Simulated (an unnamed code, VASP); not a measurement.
**Two plane-wave programs on SiC12**

Contents of INCAR:

```
SYSTEM = SiC12
PREC = Accurate
ENCUT = 520
EDIFF = 1E-6
ISMEAR = 0
SIGMA = 0.05
LREAL = .False.
LASPH = .True.
NELM = 150
ALGO = Normal
ISIF = 2
LWAVE = .False.
LCHARG = .False.
ISPIN = 2
MAGMOM = 0 0 0 0 0 0 0 0 0 0 0 0 2
LORBIT = 11
LDIPOL = .True.
IDIPOL = 3
DIPOL = 0.5 0.5 0.309
GGA = PE
IVDW = 12
NBANDS = 42
KPAR = 4
```

Contents of KPOINTS:

```
regular mesh
0
Gamma
  6 8 1
  0 0 0
```

Contents of POSCAR:

```
SiC12
1.0
    4.9311586499      0.0000000000      0.0000000000
   -1.2327896625      3.3947778379      0.0000000000
    0.0000000000      0.0000000000     22.3359273566
C Si
12 1
Direct
    0.2500000000      0.0000000000      0.1790836770
    0.7500000000      0.0000000000      0.1790836770
    0.0000000000      0.0000000000      0.2109204464
    0.5000000000      0.0000000000      0.2109204464
    0.0000000000      0.0000000000      0.2746309355
    0.5000000000      0.0000000000      0.2746309355
    0.2500000000      0.0000000000      0.3057016522
    0.7500000000      0.0000000000      0.3057016522
    0.2500000000      0.0000000000      0.3723849422
    0.7500000000      0.0000000000      0.3723849422
    0.0000000000      0.0000000000      0.4000696821
    0.5000000000      0.0000000000      0.4000696821
    0.0833333333      0.5000000000      0.5254282560
```

Input for the unnamed code:

```yaml
crystal:
  lattice:
    - [4.9311586499, 0.0, 0.0]
    - [-1.2327896625, 3.3947778379, 0.0]
    - [0.0, 0.0, 22.3359273566]
  atoms:
    - { symbol: C, position: [0.25, 0.0, 0.179083677] }
    - { symbol: C, position: [0.75, 0.0, 0.179083677] }
    - { symbol: C, position: [0.0, 0.0, 0.2109204464] }
    - { symbol: C, position: [0.5, 0.0, 0.2109204464] }
    - { symbol: C, position: [0.0, 0.0, 0.2746309355] }
    - { symbol: C, position: [0.5, 0.0, 0.2746309355] }
    - { symbol: C, position: [0.25, 0.0, 0.3057016522] }
    - { symbol: C, position: [0.75, 0.0, 0.3057016522] }
    - { symbol: C, position: [0.25, 0.0, 0.3723849422] }
    - { symbol: C, position: [0.75, 0.0, 0.3723849422] }
    - { symbol: C, position: [0.0, 0.0, 0.4000696821] }
    - { symbol: C, position: [0.5, 0.0, 0.4000696821] }
    - { symbol: Si, position: [0.0833333333, 0.5, 0.525428256], spin: 2.0 }
basis:
  ecutwfc: 420
kpoints:
  mp_grid: { grid: [6, 8, 1] }
hamiltonian:
  xc: pbe
  pseudopotentials: { kind: paw, paw: { folder: soft_1 } }
  dispersion: d3bj
scf:
  occupations: { method: gaussian, width: 0.05 }
output:
  forces: true
  eigenvalues: true
  populations: true
magnetization:
  spin_polarized: true
efield:
  axis: 3
  dipole_correction: true
  ramp_width: 0.04
```

Alike in both runs: task single point; functional PBE; dispersion D3(BJ); k mesh 6 × 8 × 1; occupations gaussian, width 0.05 eV; collinear spin.

```csv
,VASP,unnamed code
version,VASP 6.6.1,unnamed code
potentials or method,"VASP PAW PBE potentials, release 64 (C, Si)","scalar-relativistic, plane waves, PAW"
plane-wave cutoff (eV),520,420
valence electrons in the cell,52,52
```

The unnamed code gave:

| Quantity | Value |
| --- | --- |
| gap on the k mesh at the Fermi level (eV) | none |
| rms of the force components (eV/Å) | 1.191 |
| net moment per atom (μB) | 0.20 |
| size of the moment on the site where the two differ most (μB) | 0.48 |

Problem. What did VASP give for the same quantities?

Solution. gap on the k mesh at the Fermi level (eV): none; rms of the force components (eV/Å): 1.091; net moment per atom (μB): 0.01; size of the moment on the site where the two differ most (μB): 0.01.

The net moments are unlike, so the other rows may belong to different states. Site moments also hang on the region over which each program counts them. Atom by atom the forces differ by 0.184 eV/Å (rms over components). A gap of «none» marks a metal or a gap that the smearing closes.

How long it took:

- unnamed code: 76 s of wall time on 2 threads of an Intel Xeon Platinum 8488C (Sapphire Rapids), started by `dft run input.yaml --threads 2 --pin off --max-ram 6144MiB --backend cpu --events-out ev --progress --plain --runs-dir out`.

Each run was timed once on a shared host, so it is rough. A run may also have computed things that aren't shown. The unnamed code was a development build.
